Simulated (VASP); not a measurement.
Ra2NCl: single point with PBE

The system is Ra2NCl.

```
Ra Cl N
1.0
     2.29349    1.32415    8.48953
    -2.29349    1.32415    8.48953
     0.00000   -2.64830    8.48953
Ra Cl N
2 1 1
Direct
  0.23146 0.23146 0.23146
  0.76854 0.76854 0.76854
  0.00000 0.00000 0.00000
  0.50000 0.50000 0.50000
```

```
Program             : VASP 6.6.1
Task                : single point
Functional          : PBE
Potentials or basis : VASP PAW PBE potentials, release 64 (Ra_sv, Cl, N)
Cutoff              : 520 eV
k mesh              : 6 × 6 × 6
Occupations         : gaussian, width 0.05 eV
Spin                : no spin polarisation
```

```yaml
Pressure: -5.1 GPa
Largest_force: 0.544 eV/Å
Band_gap_on_the_k_mesh: 0.29 eV (least direct gap 0.57 eV)
```

Forces in eV/Å, atoms in the order of the input:
```
Ra   0.000  0.000 -0.544
Ra   0.000  0.000  0.544
Cl   0.000  0.000  0.000
N    0.000  0.000  0.000
```

Stress tensor (GPa, compression positive):
```
-4.96  0.00  0.00
 0.00 -4.96  0.00
 0.00  0.00 -5.46
```

Levels at points of the mesh, in eV from the valence-band top:
```tsv
k point	band 14	band 15	band 16	band 17	band 18	band 19
(0.00, 0.00, 0.00)	-0.98	-0.29	-0.29	0.29	2.76	3.00
(0.50, 0.00, 0.00)	-0.90	-0.13	-0.04	1.73	2.76	3.18
(0.50, 0.50, 0.00)	-0.75	-0.11	0.00	1.37	2.87	3.27
(0.50, 0.50, 0.50)	-1.24	-0.31	-0.31	1.34	2.15	2.65
```

It took 13 min on 1 thread of Intel(R) Xeon(R) Platinum 8375C CPU @ 2.90GHz (Ice Lake), on a shared host, peak memory 0.75 GiB.

Caveat: the cell stands under tension; spin-orbit coupling is left out, which moves the levels of the heavy elements. A k mesh can miss the band edges.
